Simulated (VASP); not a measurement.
Wanted: the native input for a VASP 6.6.1 run.

```
Task                   : single point
Functional             : PBEsol
Potentials or basis    : VASP PAW PBE potentials, release 64 (P)
Cutoff                 : 500 eV
k mesh                 : 2 × 2 × 2
Occupations            : fermi-dirac, width 0.1 eV
Spin                   : no spin polarisation
Dipole correction      : no
Further INCAR settings : ALGO = Normal; EDIFF = 1e-06; NBANDS = 12
```

The structure of P lies in POSCAR:

```
P
1.0
    3.7102200000      0.0000000000      0.0000000000
    2.1048557821      3.0553747045      0.0000000000
    2.1048557821      1.1059396909      2.8481945132
P
2
Direct
    0.2270800000      0.2270800000      0.2270800000
    0.7729200000      0.7729200000      0.7729200000
```

These files were run (other wordings do the same):

INCAR

```
SYSTEM = P
ALGO = Normal ; EDIFF = 1E-6
ENCUT = 500 ; GGA = PS
GGA_COMPAT = .False. ; ISIF = 2
ISMEAR = -1 ; LASPH = .True.
LCHARG = .True. ; LELF = .True.
LREAL = .False. ; LVHAR = .True.
LWAVE = .False. ; NBANDS = 12
NELM = 120 ; PREC = Accurate
SIGMA = 0.1
```

KPOINTS

```
k-points
0
Gamma
  2 2 2
  0 0 0
```

Potentials or basis: VASP PAW PBE potentials, release 64 (P).

Launch:

```bash
$ cat potpaw_PBE.64/P/POTCAR > POTCAR
$ mpirun -np 1 vasp_std > vasp.out
```

It gave:

```json
{
  "Pressure": "5.9 GPa",
  "Largest force": "0.287 eV/Å",
  "Band gap on the k mesh": "zero (bands 5 and 6 overlap by 0.04 eV)"
}
```

Caveat: the k points lie up to 1.10 Å⁻¹ apart, too coarse for converged energies, forces and pressures; the PAW data sets were made with another functional, which shifts forces and pressure a little.

Run time: 6.2 s on 1 thread of Intel(R) Xeon(R) Processor (Emerald Rapids) (shared host), peak memory 0.14 GiB.
